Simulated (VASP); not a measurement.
# WSe2 in VASP: notebook

WSe2 is run at these levels: PBEsol; tasks: single point.

All numbers are computed with VASP 6.6.1; they aren't measurements. Logs are shortened: lines on timing, memory, paths and dates and some standing lists are left out, and cuts for length are marked.

## (1) The cell of the first run

The cell holds a slab with vacuum, 3 atoms: a = 3.394 Å, b = 3.350 Å, c = 16.603 Å, α = 89.64°, β = 91.19°, γ = 120.32°.

## (2) Single point, PBEsol (atoms moved at random and the cell strained at random)

Contents of INCAR:

```
SYSTEM = WSe2
  PREC = Accurate
  ENCUT = 500
  EDIFF = 1E-6
  ISMEAR = 0
  SIGMA = 0.05
  LREAL = .False.
  LASPH = .True.
  NELM = 120
  ALGO = Normal
  ISIF = 2
  LWAVE = .False.
  LCHARG = .False.
  GGA = PS
  NBANDS = 20
  GGA_COMPAT = .False.
```

Contents of KPOINTS:

```
Automatic mesh
0
Gamma
  12 12 2
  0 0 0
```

Contents of POSCAR:

```
WSe2
1.0
    3.3942735824      0.0033166064     -0.0348054011
   -1.6942645258      2.8901843052      0.0103402381
   -0.1747450974     -0.0409433976     16.6019998404
W Se
1 2
Direct
   -0.0530692414     -0.0070014557      0.0085673003
    0.3823192675      0.6668702559      0.0978858749
    0.3374166406      0.6734645332      0.8935468248
```

Potentials or basis: VASP PAW PBE potentials, release 64 (W_sv, Se).

Started as:

```sh
> cat potpaw_PBE.64/W_sv/POTCAR potpaw_PBE.64/Se/POTCAR > POTCAR
> mpirun -np 1 vasp_std > vasp.out
```

OUTCAR:

```text
SYSTEM = WSe2
   PREC = Accurate
   ENCUT = 500
   EDIFF = 1E-6
   ISMEAR = 0
   LREAL = .False.
   LASPH = .True.
   NELM = 120
   ISIF = 2
   GGA = PS

 ion  position               nearest neighbor table
   1  0.947  0.993  0.009-   2 2.25   2 2.46   3 2.59   2 2.66   3 2.76   3 2.85
   2  0.382  0.667  0.098-   1 2.25   1 2.46   1 2.66
   3  0.337  0.673  0.894-   1 2.59   1 2.76   1 2.85

  LATTYP: Found a triclinic cell.
 ALAT       =     3.3944536479
 B/A-ratio  =     0.9869613925
 C/A-ratio  =     4.8912053793
 COS(alpha) =     0.0062815372
 COS(beta)  =     0.0207797913
 COS(gamma) =     0.5048831262

  Lattice vectors:

 A1 = (   3.3942735824,   0.0033166064,  -0.0348054011)
 A2 = (   1.6942645258,  -2.8901843052,  -0.0103402381)
 A3 = (   0.1747450974,   0.0409433976, -16.6019998404)

Analysis of symmetry for initial positions (statically):
=====================================================================
 Subroutine PRICEL returns:
 Original cell was already a primitive cell.

 Routine SETGRP: Setting up the symmetry group for a
 triclinic supercell.

 Subroutine GETGRP returns: Found  1 space group operations
 (whereof  1 operations were pure point group operations)
 out of a pool of  2 trial point group operations.

The static configuration has the point symmetry C_1 .

Analysis of symmetry for dynamics (positions and initial velocities):
=====================================================================
 Subroutine PRICEL returns:
 Original cell was already a primitive cell.

 Routine SETGRP: Setting up the symmetry group for a
 triclinic supercell.

 Subroutine GETGRP returns: Found  1 space group operations
 (whereof  1 operations were pure point group operations)
 out of a pool of  2 trial point group operations.

The dynamic configuration has the point symmetry C_1 .

 Subroutine INISYM returns: Found  1 space group operations
 (whereof  1 operations are pure point group operations),
 and found     1 'primitive' translations

----------------------------------------------------------------------------------------

                                     Primitive cell

  volume of cell :     162.9416

  direct lattice vectors                    reciprocal lattice vectors
     3.394273582  0.003316606 -0.034805401     0.294481330  0.172616265  0.003525278
    -1.694264526  2.890184305  0.010340238    -0.000329181  0.345802687  0.000849344
    -0.174745097 -0.040943398 16.601999840     0.000617573  0.000146506  0.060240569

  length of vectors
     3.394453648  3.350194699 16.602969942     0.341362060  0.345803887  0.060243913

  position of ions in fractional coordinates (direct lattice)
     0.946930759  0.992998544  0.008567300
     0.382319268  0.666870256  0.097885875
     0.337416641  0.673464533  0.893546825

  ion indices of the primitive-cell ions
   primitive index   ion index
                 1           1
                 2           2
                 3           3

----------------------------------------------------------------------------------------

 KPOINTS: Automatic mesh

Automatic generation of k-mesh.
 Grid dimensions read from file:
 generate k-points for:   12   12    2

 Generating k-lattice:

  Cartesian coordinates                     Fractional coordinates (reciprocal lattice)
     0.024540111  0.014384689  0.000293773     0.083333333  0.000000000  0.000000000
    -0.000027432  0.028816891  0.000070779     0.000000000  0.083333333 -0.000000000
     0.000308786  0.000073253  0.030120284     0.000000000  0.000000000  0.500000000

  Length of vectors
     0.028446838  0.028816991  0.030121956

  Shift w.r.t. Gamma in fractional coordinates (k-lattice)
     0.000000000  0.000000000  0.000000000

 Subroutine IBZKPT returns following result:
 ===========================================

 Found    148 irreducible k-points:

 Following reciprocal coordinates:
            Coordinates               Weight
  0.000000  0.000000  0.000000      1.000000
  0.083333  0.000000 -0.000000      2.000000
  0.166667  0.000000  0.000000      2.000000
  0.250000  0.000000 -0.000000      2.000000
  0.333333  0.000000  0.000000      2.000000
  0.416667  0.000000 -0.000000      2.000000
[... 16 lines left out ...]
  0.250000  0.166667  0.000000      2.000000
  0.333333  0.166667  0.000000      2.000000
 [... further k-points ...]
   k-points           NKPTS =    148   k-points in BZ     NKDIM =    148   number of bands    NBANDS=     20
   number of dos      NEDOS =    301   number of ions     NIONS =      3
   total plane-waves  NPLWV =  84672
   dimension x,y,z NGX =    28 NGY =   24 NGZ =  126
   dimension x,y,z NGXF=    56 NGYF=   48 NGZF=  252
   ions per type =               1   2
   NGX,Y,Z   is equivalent  to a cutoff of  13.71, 11.91, 12.62 a.u.
   NGXF,Y,Z  is equivalent  to a cutoff of  27.43, 23.82, 25.23 a.u.
 SYSTEM =  WSe2
   PREC   = accura    normal or accurate (medium, high low for compatibility)
   ISTART =      0    job   : 0-new  1-cont  2-samecut
   ICHARG =      2    charge: 1-file 2-atom 10-const
   ISPIN  =      1    spin polarized calculation?
   LNONCOLLINEAR =      F non collinear calculations
   LSORBIT =      F    spin-orbit coupling
   LASPH  =      T    aspherical Exc in radial PAW
   ENCUT  =  500.0 eV  36.75 Ry    6.06 a.u.   6.19  6.11 30.27*2*pi/ulx,y,z
   NELM   =    120;   NELMIN=  2; NELMDL= -5     # of ELM steps
   EDIFF  = 0.1E-05   stopping-criterion for ELM
   LREAL  =      F    real-space projection
   EDIFFG = 0.1E-04   stopping-criterion for IOM
   NSW    =      0    number of steps for IOM
   IBRION =     -1    ionic relax: 0-MD 1-quasi-New 2-CG
   NFREE  =      0    steps in history (QN), initial steepest desc. (CG)
   ISIF   =      2    stress and relaxation
   ISYM   =      2    0-nonsym 1-usesym 2-fastsym
   POTIM  = 0.5000    time-step for ionic-motion
   TEBEG  =    0.0;   TEEND  =   0.0 temperature during run
   PSTRESS=    0.0 pullay stress
   NELECT =      26.0000    total number of electrons
   NUPDOWN=      -1.0000    fix difference up-down
   EMIN   =  10.00;   EMAX   =-10.00  energy-range for DOS
   EFERMI =   0.00;   METHOD = LEGACY
   ISMEAR =     0;   SIGMA  =   0.05  broadening in eV -4-tet -1-fermi 0-gaus
   EFERMI_NEDOS =   21; number of points for ismear=-14 and -15
   IALGO  =     38    algorithm
   IMIX   =      4    mixing-type and parameters
     AMIX     =   0.40;   BMIX     =  1.00
     AMIX_MAG =   1.60;   BMIX_MAG =  1.00
  volume/ion in A,a.u.               =      54.31       366.53
  Fermi-wavevector in a.u.,A,eV,Ry     =   0.887950  1.677983 10.727589  0.788456
  Thomas-Fermi vector in A             =   2.009316
   LORBIT       =      0    0 simple, 1 ext, 2 COOP (PROOUT), +10 PAW based schemes
   GGA     = PS    functional components
   LHFCALC =     F    Hartree Fock is set to
   AEXX    =    0.0000 exact exchange contribution
   IVDW    =     0    specifies the selected vdW correction
   LEPSILON=     F    determine dielectric tensor
   LRPA    =     F    only Hartree local field effects (RPA)
 non-spin polarized calculation
 Gauss-broadening in eV      SIGMA  =   0.05
  energy-cutoff  :      500.00
  volume of cell :      162.94
 maximum number of plane-waves:      4170
 NGX is ok and might be reduce to    28

 number of electron      26.0000000 magnetization

 Free energy of the ion-electron system (eV)
  ---------------------------------------------------
  ext. energy  EPLUGINS =         0.00000000
  ---------------------------------------------------
  free energy    TOTEN  =       -21.89926870 eV

  energy without entropy =      -21.89926870  energy(sigma->0) =      -21.89926870

 E-fermi :  -0.6171     XC(G=0):  -4.7641

 val. band max:       -0.8738720028   @ k =  -0.0833   0.0833   0.0000
 cond. band min:      -0.0310751941   @ k =  -0.0833   0.2500   0.0000
 fundamental gap:      0.8427968087
 Fermi energy:        -0.6171087923

 k-point     1 :       0.0000    0.0000    0.0000
  band No.  band energies     occupation
      1     -75.1379      2.00000
      2     -39.4162      2.00000
      3     -39.3040      2.00000
      4     -39.2336      2.00000
      5     -15.6893      2.00000
      6     -14.3270      2.00000
[... 12 lines left out ...]
     19       4.0368      0.00000
     20       4.3212      0.00000

 k-point     2 :       0.0833    0.0000   -0.0000
  band No.  band energies     occupation
      1     -75.1374      2.00000
      2     -39.4167      2.00000
      3     -39.3140      2.00000
      4     -39.2365      2.00000
      5     -15.5963      2.00000
      6     -14.2809      2.00000
[... 12 lines left out ...]
     19       4.1999      0.00000
     20       4.5274      0.00000

 k-point     3 :       0.1667    0.0000    0.0000
  band No.  band energies     occupation
      1     -75.1360      2.00000
      2     -39.4226      2.00000
      3     -39.3365      2.00000
      4     -39.2444      2.00000
      5     -15.3337      2.00000
      6     -14.1470      2.00000
[... 12 lines left out ...]
     19       4.5986      0.00000
     20       5.0464      0.00000

 k-point     4 :       0.2500    0.0000   -0.0000
  band No.  band energies     occupation
      1     -75.1341      2.00000
      2     -39.4454      2.00000
      3     -39.3521      2.00000
      4     -39.2550      2.00000
      5     -14.9535      2.00000
      6     -13.9380      2.00000
[... 429 lines left out ...]
 k-point    23 :       0.2500    0.1667    0.0000
  band No.  band energies     occupation
      1     -75.1314      2.00000
      2     -39.4864      2.00000
      3     -39.3521      2.00000
      4     -39.2841      2.00000
      5     -14.3993      2.00000
      6     -13.5337      2.00000
[... 12 lines left out ...]
     19       5.6771      0.00000
     20       6.1204      0.00000

 k-point    24 :       0.3333    0.1667    0.0000
  band No.  band energies     occupation
      1     -75.1303      2.00000
      2     -39.5064      2.00000
      3     -39.3489      2.00000
      4     -39.2962      2.00000
      5     -14.1525      2.00000
      6     -13.2909      2.00000
[... 12 lines left out ...]
     19       6.4199      0.00000
     20       6.7207      0.00000

 [... further k-points ...]

------------------------ aborting loop because EDIFF is reached ----------------------------------------

  FORCE on cell =-STRESS in cart. coord.  units (eV):
  Direction    XX          YY          ZZ          XY          YZ          ZX
  --------------------------------------------------------------------------------------
  -------------------------------------------------------------------------------------
  Total       -1.3704925     -0.6246343      0.6217395      2.3055764     -0.9995400     -3.5521191
  in kB      -13.4758210     -6.1419230      6.1134591     22.6703432     -9.8283078    -34.9273869
  external PRESSURE =      -4.5014283 kB  Pullay stress =       0.0000000 kB

 VOLUME and BASIS-vectors are now :
 -----------------------------------------------------------------------------
  energy-cutoff  :      500.00
  volume of cell :      162.94
      direct lattice vectors                 reciprocal lattice vectors
     3.394273582  0.003316606 -0.034805401     0.294481330  0.172616265  0.003525278
    -1.694264526  2.890184305  0.010340238    -0.000329181  0.345802687  0.000849344
    -0.174745097 -0.040943398 16.601999840     0.000617573  0.000146506  0.060240569

 POSITION                                       TOTAL-FORCE (eV/Angst)
 -----------------------------------------------------------------------------------
      1.53024      2.87274      0.11954         4.463333      0.864788     -6.118062
      0.15074      1.92464      1.61869        -3.561870     -0.774770      3.619348
     -0.15189      1.91097     14.82988        -0.901464     -0.090018      2.498713
 -----------------------------------------------------------------------------------
    total drift:                               -0.000187      0.000054      0.000055

  FREE ENERGIE OF THE ION-ELECTRON SYSTEM (eV)
  ---------------------------------------------------
  free  energy   TOTEN  =       -21.8992687042 eV

  energy  without entropy=      -21.8992687042  energy(sigma->0) =      -21.89926870
```

Run time: 7.3 min. Hardware: 1 thread of Oxide Virtual Turin-like, shared host; peak memory 0.56 GiB.

What came out:

```
Free energy            : -21.8993 eV
Largest force          : 7.622 eV/Å
Band gap on the k mesh : 0.84 eV (least direct gap 1.07 eV)
```

Forces on the atoms (eV/Å):
```
W    4.463  0.865 -6.118
Se  -3.562 -0.775  3.619
Se  -0.901 -0.090  2.499
```

Caveat: the cell differs from its parent crystal (atoms moved at random and the cell strained at random); there is no dipole correction, which matters where the two faces differ; the PAW data sets were made with another functional, which shifts forces and pressure a little; spin-orbit coupling is left out, which moves the levels of the heavy elements.

## (3) Single point, PBEsol (atoms moved at random and the cell strained at random)

Contents of INCAR:

```
  PREC = Accurate
  ENCUT = 500
  EDIFF = 1E-6
  ISMEAR = 0
  SIGMA = 0.05
  LREAL = False
  LASPH = True
  NELM = 120
  ALGO = Normal
  ISIF = 2
  LWAVE = False
  LCHARG = False
  GGA = PS
  NBANDS = 20
  GGA_COMPAT = False
```

Contents of KPOINTS:

```
Automatic mesh
0
Gamma
  12 12 2
```

Contents of POSCAR:

```
WSe2
1.0
    3.5870326748     -0.1454383561     -0.1270603631
   -1.9194696485      2.9283794625      0.0221268787
   -0.6379232777     -0.2400284462     17.4827389684
W Se
1 2
Direct
    0.0323346495      0.0922877194     -0.0066807507
    0.3162346003      0.5389238062      0.1004236681
    0.3180974169      0.7021218078      0.9062570825
```

Potentials or basis: VASP PAW PBE potentials, release 64 (W_sv, Se).

Started as:

```sh
> cat potpaw_PBE.64/W_sv/POTCAR potpaw_PBE.64/Se/POTCAR > POTCAR
> mpirun -np 1 vasp_std > vasp.out
```

It took 15 min on 1 thread of Oxide Virtual Turin-like, shared host; peak memory 0.62 GiB.

Results (log left out):

| Quantity | Value |
| --- | --- |
| Free energy | -21.0666 eV |
| Largest force | 4.658 eV/Å |
| Band gap on the k mesh | zero (bands 13 and 14 overlap by 0.52 eV) |

Forces in eV/Å, atoms in the order of the input:
```
W    0.850 -4.567 -0.352
Se   0.084  3.314  1.627
Se  -0.933  1.252 -1.275
```

Levels at points of the mesh, in eV from the Fermi level:
| k point | band 9 | band 10 | band 11 | band 12 | band 13 | band 14 | band 15 | band 16 | band 17 | band 18 |
| --- | --- | --- | --- | --- | --- | --- | --- | --- | --- | --- |
| (0.00, 0.00, 0.00) | -3.74 | -2.81 | -1.62 | -0.83 | -0.57 | -0.32 | 1.52 | 2.62 | 3.24 | 3.67 |
| (0.50, 0.00, 0.00) | -4.70 | -4.07 | -2.80 | -1.83 | 0.02 | 0.60 | 1.18 | 1.77 | 3.06 | 4.96 |
| (0.00, 0.50, 0.00) | -4.24 | -4.10 | -3.38 | -2.06 | -1.36 | 1.00 | 1.97 | 2.68 | 3.37 | 4.08 |
| (0.50, 0.50, 0.00) | -4.90 | -3.64 | -2.52 | -1.98 | 0.20 | 0.92 | 1.32 | 1.74 | 2.70 | 4.59 |
| (0.00, 0.00, 0.50) | -3.74 | -2.81 | -1.62 | -0.83 | -0.57 | -0.32 | 1.52 | 2.62 | 3.24 | 3.70 |
| (0.50, 0.00, 0.50) | -4.70 | -4.07 | -2.80 | -1.83 | 0.02 | 0.60 | 1.18 | 1.77 | 3.06 | 4.96 |
| (0.00, 0.50, 0.50) | -4.24 | -4.10 | -3.38 | -2.06 | -1.36 | 1.00 | 1.97 | 2.68 | 3.37 | 4.08 |
| (0.50, 0.50, 0.50) | -4.90 | -3.64 | -2.52 | -1.98 | 0.20 | 0.92 | 1.32 | 1.74 | 2.70 | 4.59 |

Caveat: the cell differs from its parent crystal (atoms moved at random and the cell strained at random); there is no dipole correction, which matters where the two faces differ; the PAW data sets were made with another functional, which shifts forces and pressure a little; spin-orbit coupling is left out, which moves the levels of the heavy elements.

The gap in the log of VASP goes by the Fermi energy; the results here count the filled bands.